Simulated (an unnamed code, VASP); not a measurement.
# One calculation of InPd, two programs

```
In Pd
1.0
     3.10746    0.00000    0.00000
     0.00000    3.10746    0.00000
     0.00000    0.00000    3.10746
In Pd
1 1
Cartesian
  1.5537 1.5537 1.5537
  0.0000 0.0000 0.0000
```

Alike in both runs: task relaxation of cell and atoms; functional PBE; k mesh 6 × 6 × 6; occupations gaussian, width 0.1 eV; no spin polarisation.

```csv
,VASP,unnamed code
version,VASP 6.6.1,unnamed code
potentials or method,"VASP PAW PBE potentials, release 64 (In_d, Pd), cutoff 500 eV","scalar-relativistic, plane waves, PAW"
valence electrons in the cell,23,31
```

|  | VASP | unnamed code | unnamed code less VASP |
| --- | --- | --- | --- |
| gap on the k mesh at the Fermi level, each at its own relaxed structure (eV) | none | none | - |
| relaxed volume (Å³/atom) | 18.15 | 18.05 | -0.102 |
| relaxed cell length with the largest relative difference (Å) | 3.311 | 3.305 | -0.0062 |

A gap of «none» marks a metal or a gap that the smearing closes. VASP's potentials hold 23 valence electrons a cell and the unnamed code's 31, so a difference there can come from the potentials and not from the codes.

Noted on VASP's run: the volume moved by over 15 %.
